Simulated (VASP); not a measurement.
Write the native input for VASP 6.6.1 that does the following.

| Item | Value |
| --- | --- |
| Task | single point |
| Functional | PBE |
| Potentials or basis | VASP PAW PBE potentials, release 64 (Ga_d, N) |
| Cutoff | 520 eV |
| k mesh | 6 × 6 × 4 |
| Occupations | gaussian, width 0.1 eV |
| Spin | collinear spin, ferromagnetic start |
| Starting moments | [0.0, 0.0, 0.0, 0.0, 0.0, 1.0, 1.0] μB |
| Dipole correction | no |
| Further INCAR settings | ALGO = Normal; EDIFF = 1e-06; NBANDS = 50 |

The structure of Ga5N2 lies in POSCAR:

```
Ga5N2
1.0
    4.5603079300      0.0000000000      0.0000000000
   -2.2801539700      3.9493425200      0.0000000000
    0.0000000000      0.0000000000      5.7089350100
Ga N
5 2
Direct
    0.5000000000      0.0000000000      0.0000000000
    0.0000000000      0.5000000000      0.0000000000
    0.5000000000      0.5000000000      0.0000000000
    0.3333333300      0.6666666700      0.5000000000
    0.6666666700      0.3333333300      0.5000000000
    0.0000000000      0.0000000000      0.7108500500
    0.0000000000      0.0000000000      0.2891499500
```

The cell was generated, and may not be a known phase.

These files were run (other wordings do the same):

INCAR

```
SYSTEM = Ga5N2
ALGO = Normal
EDIFF = 1E-6
ENCUT = 520
GGA = PE
ISIF = 2
ISMEAR = 0
ISPIN = 2
LASPH = .True.
LCHARG = .False.
LORBIT = 11
LREAL = .False.
LWAVE = .False.
MAGMOM = 0 0 0 0 0 1 1
NBANDS = 50
NELM = 150
PREC = Accurate
SIGMA = 0.1
```

KPOINTS

```
k-points
0
Gamma
  6 6 4
  0 0 0
```

Potentials or basis: VASP PAW PBE potentials, release 64 (Ga_d, N).

Run with:

```sh
$ cat potpaw_PBE.64/Ga_d/POTCAR potpaw_PBE.64/N/POTCAR > POTCAR
$ mpirun -np 1 vasp_std > vasp.out
```

It gave:

```yaml
Pressure: 11.2 GPa
Largest_force: 0.242 eV/Å
Net_moment: 0.46 μB per cell
Site_moments: Ga +0.01, +0.00 (each value once); N +0.16 μB
Valence_electrons_inside_the_program's_atomic_spheres: Ga 11.86, 11.51 (each value once); N 3.36
```

Caveat: the stress differs along the axes, from -5 to 19 GPa; a moment this small can come from the mesh or the smearing.

Run time: 100 s on 1 thread of Intel(R) Xeon(R) 6975P-C (Granite Rapids) (shared host), peak memory 0.34 GiB.
